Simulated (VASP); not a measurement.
A run of VASP 6.6.1 is set up as follows.

INCAR

```
SYSTEM = LaH
ALGO = Normal
EDIFF = 1E-6
ENCUT = 500
GGA = PE
GGA_COMPAT = .FALSE.
ISIF = 2
ISMEAR = -1
LASPH = .TRUE.
LCHARG = .FALSE.
LMAXMIX = 6
LREAL = .FALSE.
LWAVE = .FALSE.
NBANDS = 13
NELM = 200
PREC = Accurate
SIGMA = 0.3
```

KPOINTS

```
k-points
0
G
  1 1 1
  0 0 0
```

File POSCAR:

```
LaH
1.0
    4.2000000000      0.0000000000      0.0000000000
    0.0000000000      4.2000000000      0.0000000000
    0.0000000000      0.0000000000      4.2000000000
La H
1 1
Direct
    0.0000000000      0.0000000000      0.0000000000
    0.1792146107      0.1075287664      0.0806465748
```

Potentials or basis: VASP PAW PBE potentials, release 64 (La, H).

The run is started by

```bash
$ cat potpaw_PBE.64/La/POTCAR potpaw_PBE.64/H/POTCAR > POTCAR
$ mpirun -np 1 vasp_gam > vasp.out
```

What does it give for the largest force?

87.400 eV/Å.

What does it give for the pressure?

56.2 GPa.

Forces in eV/Å, atoms in the order of the input:
```
La  -72.427 -39.446 -28.933
H    72.427  39.446  28.933
```

Caveat: the k points lie up to 1.50 Å⁻¹ apart, too coarse for converged energies, forces and pressures; atoms lie so close that the PAW spheres overlap strongly, which falsifies energies and pressures; so wide a smearing shifts energies and pressures; forces of over 1 eV/Å act on the atoms, so gaps and moduli don't describe the material at rest.

The PBE single point behind this (2 atoms in its input) took 4.1 s on one MPI rank of AMD EPYC 9R45 (Zen 5). The host was shared with other jobs, which can slow a run.
